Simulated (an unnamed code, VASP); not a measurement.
**Au: VASP beside the unnamed code**

```
Au
1.0
    -1.80037    1.80037    1.40429
     1.80037   -1.80037    1.40429
     1.80037    1.80037   -1.40429
Au
1
Direct
  0.00000 0.00000 0.00000
```

Alike in both runs: task single point; functional PBEsol; k mesh 22 × 22 × 22; occupations gaussian, width 0.15 eV; no spin polarisation.

|  | VASP | unnamed code |
| --- | --- | --- |
| version | VASP 6.6.1 | unnamed code |
| potentials or method | VASP PAW PBE potentials, release 64 (Au) | scalar-relativistic, plane waves, PAW |
| plane-wave cutoff (eV) | 520 | 420 |
| valence electrons in the cell | 11 | 19 |

```tsv
	VASP	unnamed code	unnamed code less VASP
gap on the k mesh at the Fermi level (eV)	none	none	-
pressure (GPa)	-7.4	-7.2	+0.20
traceless stress, the component that is largest in VASP (GPa)	1.92	1.95	+0.027
```

VASP's potentials were made for PBE, not for PBEsol. A gap of «none» marks a metal or a gap that the smearing closes. VASP's potentials hold 11 valence electrons a cell and the unnamed code's 19, so a difference there can come from the potentials and not from the codes.

Neither program's run includes spin-orbit coupling.

Run times:

|  | VASP | unnamed code |
| --- | --- | --- |
| wall time | not given | 23 s |
| run on | 1 core | 1 thread |
| processor | Intel Xeon 8259CL | Intel Xeon at 2.5 GHz (Skylake/Cascade Lake) |
| launch command | `mpirun -np 1 vasp_std > vasp.out` | `dft run input.yaml --threads 1 --pin off --max-ram 2560MiB --backend cpu --events-out ev --progress --plain --runs-dir out` |

Each time is that of a single run on a host shared with other jobs, which can slow it. A run may also have computed things that aren't shown. The unnamed code was a development build. These times show the scale of the cost.
